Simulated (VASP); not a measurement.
Wanted: the native input for a VASP 6.6.1 run.

```
Task                   : single point
Functional             : PBE
Potentials or basis    : VASP PAW PBE potentials, release 64 (Ga_d, P)
Cutoff                 : 400 eV
k mesh                 : 7 × 5 × 1
Occupations            : gaussian, width 0.05 eV
Spin                   : no spin polarisation
Dipole correction      : yes
Further INCAR settings : ALGO = Normal; EDIFF = 1e-06; NBANDS = 76; NELMDL = -8
```

The structure of GaP lies in POSCAR:

```
GaP
1.0
    3.8926748794      0.0000000000      0.0000000000
    0.0000000000      5.5050736083      0.0000000000
    0.0000000000      0.0000000000     26.6780246381
Ga P
7 7
Direct
    0.5000000000      0.5000000000      0.2811302599
    0.0000000000      0.0000000000      0.3540868399
    0.5000000000      0.5000000000      0.4270434200
    0.0000000000      0.0000000000      0.5000000000
    0.5000000000      0.5000000000      0.5729565800
    0.0000000000      0.0000000000      0.6459131601
    0.5000000000      0.5000000000      0.7188697401
    0.0000000000      0.7500000000      0.2811302599
    0.5000000000      0.2500000000      0.3540868399
    0.0000000000      0.7500000000      0.4270434200
    0.5000000000      0.2500000000      0.5000000000
    0.0000000000      0.7500000000      0.5729565800
    0.5000000000      0.2500000000      0.6459131601
    0.0000000000      0.7500000000      0.7188697401
```

The input as run:

INCAR

```
SYSTEM = GaP
ALGO = Normal ; DIPOL = 0.5 0.5 0.500
EDIFF = 1E-6 ; ENCUT = 400
GGA = PE ; GGA_COMPAT = .FALSE.
IDIPOL = 3 ; ISIF = 2
ISMEAR = 0 ; LASPH = .TRUE.
LCHARG = .TRUE. ; LDIPOL = .TRUE.
LELF = .TRUE. ; LREAL = .FALSE.
LVACPOTAV = .TRUE. ; LVHAR = .TRUE.
LWAVE = .FALSE. ; NBANDS = 76
NELM = 120 ; NELMDL = -8
PREC = Accurate ; SIGMA = 0.05
```

KPOINTS

```
k-points
0
G
  7 5 1
  0 0 0
```

Potentials or basis: VASP PAW PBE potentials, release 64 (Ga_d, P).

The run is started by

```bash
$ cat potpaw_PBE.64/Ga_d/POTCAR potpaw_PBE.64/P/POTCAR > POTCAR
$ mpirun -np 1 vasp_std > vasp.out
```

It gave:

```json
{
  "Largest force": "1.929 eV/Å",
  "Band gap on the k mesh": "0.53 eV (least direct gap 0.62 eV)"
}
```

Caveat: semilocal functionals underestimate gaps, and a narrow one can read as zero.

Run time: 10 min on 1 thread of Intel(R) Xeon(R) Platinum 8375C CPU @ 2.90GHz (Ice Lake) (shared host), peak memory 0.57 GiB.
